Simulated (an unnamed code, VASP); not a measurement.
**Two plane-wave programs on NaZr3**

File INCAR:

```
PREC = Accurate
ENCUT = 600
EDIFF = 1E-6
ISMEAR = 0
SIGMA = 0.1
LREAL = F
LASPH = T
NELM = 60
ALGO = Normal
ISIF = 3
LWAVE = F
LCHARG = F
GGA = PE
IBRION = 2
NSW = 90
EDIFFG = -0.04
```

File KPOINTS:

```
regular mesh
0
Gamma
  3 3 4
```

POSCAR

```
NaZr3
1.0
    5.8741110824      0.0000000000      0.0000000000
   -2.9370555412      5.0871294220      0.0000000000
    0.0000000000      0.0000000000      4.7148804738
Na Zr
2 6
Direct
    0.3333333333      0.6666666667      0.2500000000
    0.6666666667      0.3333333333      0.7500000000
    0.8330000000      0.6660000000      0.2500000000
    0.1670000000      0.8330000000      0.7500000000
    0.3340000000      0.1670000000      0.2500000000
    0.1670000000      0.3340000000      0.7500000000
    0.8330000000      0.1670000000      0.2500000000
    0.6660000000      0.8330000000      0.7500000000
```

Input for the unnamed code:

```yaml
crystal:
  lattice:
    - [5.8741110824, 0.0, 0.0]
    - [-2.9370555412, 5.087129422, 0.0]
    - [0.0, 0.0, 4.7148804738]
  atoms:
    - { symbol: Na, position: [0.3333333333, 0.6666666667, 0.25] }
    - { symbol: Na, position: [0.6666666667, 0.3333333333, 0.75] }
    - { symbol: Zr, position: [0.833, 0.666, 0.25] }
    - { symbol: Zr, position: [0.167, 0.833, 0.75] }
    - { symbol: Zr, position: [0.334, 0.167, 0.25] }
    - { symbol: Zr, position: [0.167, 0.334, 0.75] }
    - { symbol: Zr, position: [0.833, 0.167, 0.25] }
    - { symbol: Zr, position: [0.666, 0.833, 0.75] }
basis:
  ecutwfc: 420
kpoints:
  mp_grid: { grid: [3, 3, 4] }
hamiltonian:
  xc: pbe
scf:
  occupations: { method: gaussian, width: 0.1 }
  lower_state_search: "off"
output:
  forces: true
  stress: true
  eigenvalues: true
relax:
  adjacent_minimum: "off"
  f_tol: 0.04
  max_steps: 70
  cell: { stress_tol: 0.4 }
```

Alike in both runs: task relaxation of cell and atoms; functional PBE; k mesh 3 × 3 × 4; occupations gaussian, width 0.1 eV; no spin polarisation.

|  | VASP | unnamed code |
| --- | --- | --- |
| version | VASP 6.6.1 | unnamed code |
| potentials or method | VASP PAW PBE potentials, release 64 (Na_pv, Zr_sv) | scalar-relativistic, plane waves, PAW |
| plane-wave cutoff (eV) | 600 | 420 |
| valence electrons in the cell | 86 | 90 |

```csv
,VASP,unnamed code,unnamed code less VASP
"gap on the k mesh at the Fermi level, each at its own relaxed structure (eV)",none,none,-
relaxed volume (Å³/atom),23.83,23.75,-0.083
relaxed length of the cell vector where the two differ most in proportion (Å),6.439,6.427,-0.0117
```

A gap of «none» marks a metal or a gap that the smearing closes. VASP's potentials hold 86 valence electrons a cell and the unnamed code's 90, so a difference there can come from the potentials and not from the codes.

The k mesh is coarse, so the values compare programs but aren't converged. Noted on VASP's run: the volume moved by over 15 %.

Cost of the runs:

|  | unnamed code | VASP |
| --- | --- | --- |
| wall time | 33 s | not given |
| run on | 1 thread | 1 core |
| processor | Arm Neoverse V2 | AMD EPYC 9R45 (Zen 5) |
| launch command | `dft run input.yaml --threads 1 --pin off --max-ram 2560MiB --backend cpu --events-out ev --progress --plain --runs-dir out` | `mpirun -np 1 vasp_std > vasp.out` |

Each time is that of a single run on a host shared with other jobs, which can slow it. The unnamed code's time covers its whole relaxation, of 8 steps. The unnamed code was a development build. These times show the scale of the cost.
